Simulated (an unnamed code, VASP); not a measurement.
## Two plane-wave programs on BN

Contents of POSCAR:

```
BN
1.0
    2.4493224852     -0.0959604324      0.0387823161
   -1.3077654149      2.2316480405     -0.0484248667
    0.1031699760     -0.0891849289      6.5845701080
B N
2 2
Direct
    0.1655489604      0.5122544755      0.2808441466
    0.7532330751      0.4190445319      0.7286036994
    0.2459163443      0.6426148417      0.7686376618
    0.8353016202      0.4260861510      0.2219144921
```

File INCAR.step1:

```
ALGO = Normal
EDIFF = 1E-5
ENCUT = 660
GGA = PE
GGA_COMPAT = F
ISMEAR = 0
LASPH = T
LCHARG = F
LREAL = F
LWAVE = T
NBANDS = 16
NELM = 120
PREC = Accurate
SIGMA = 0.05
```

The input INCAR.step2:

```
ALGO = Normal
EDIFF = 1E-6
ENCUT = 660
GGA_COMPAT = F
ISIF = 2
ISMEAR = 0
ISTART = 1
LASPH = T
LCHARG = T
LELF = T
LMIXTAU = T
LREAL = F
LVHAR = T
LWAVE = F
METAGGA = R2SCAN
NBANDS = 16
NELM = 120
PREC = Accurate
SIGMA = 0.05
```

Contents of KPOINTS:

```
k-points
0
Gamma
  12 12 4
```

Input for the unnamed code:

```yaml
crystal:
  lattice:
    - [2.4493224852, -0.0959604324, 0.0387823161]
    - [-1.3077654149, 2.2316480405, -0.0484248667]
    - [0.103169976, -0.0891849289, 6.584570108]
  atoms:
    - { symbol: B, position: [0.1655489604, 0.5122544755, 0.2808441466] }
    - { symbol: B, position: [0.7532330751, 0.4190445319, 0.7286036994] }
    - { symbol: "N", position: [0.2459163443, 0.6426148417, 0.7686376618] }
    - { symbol: "N", position: [0.8353016202, 0.426086151, 0.2219144921] }
basis:
  ecutwfc: 500
kpoints:
  mp_grid: { grid: [12, 12, 4] }
hamiltonian:
  xc: r2scan
scf:
  occupations: { method: gaussian, width: 0.05 }
output:
  forces: true
  stress: true
  eigenvalues: true
```

Change from the starting cell: all atoms moved at random (sigma 0.22 Å a component), cell strained at random (sigma 0.03).

Alike in both runs: task single point; functional r2SCAN; k mesh 12 × 12 × 4; occupations gaussian, width 0.05 eV; no spin polarisation.

|  | VASP | unnamed code |
| --- | --- | --- |
| version | VASP 6.6.1 | unnamed code |
| potentials or method | VASP PAW PBE potentials, release 64 (B, N) | scalar-relativistic, plane waves, PAW |
| plane-wave cutoff (eV) | 660 | 500 |
| valence electrons in the cell | 16 | 16 |

|  | VASP | unnamed code | unnamed code less VASP |
| --- | --- | --- | --- |
| gap on the k mesh at the Fermi level (eV) | 2.03 | 2.16 | +0.129 |
| least direct gap on the mesh (eV) | 2.60 | 2.64 | +0.043 |
| pressure (GPa) | 227.8 | 214.9 | -12.93 |
| traceless stress, the component that is largest in VASP (GPa) | 268.83 | 252.80 | -16.029 |
| rms of the force components (eV/Å) | 60.098 | 56.166 | -3.9319 |

VASP's potentials were made for PBE, not for r2SCAN. Atom by atom the forces differ by 4.002 eV/Å (rms over components). Both programs put the cell under a high pressure, so it lies far from rest at this level. With one functional, cell and mesh, what is left measures potentials, basis and numerics.

Noted on VASP's run: the cell as given lies far from equilibrium.

Run times:

- unnamed code: 11 s of wall time on 2 threads of a virtual AMD Turin (Zen 5), started by `dft run input.yaml --threads 2 --pin off --max-ram 5120MiB --backend cpu --events-out ev --progress --plain --runs-dir out`.

Each run was timed once on a shared host, so it is rough. A run may also have computed things that aren't shown. The unnamed code was a development build. These times show the scale of the cost.
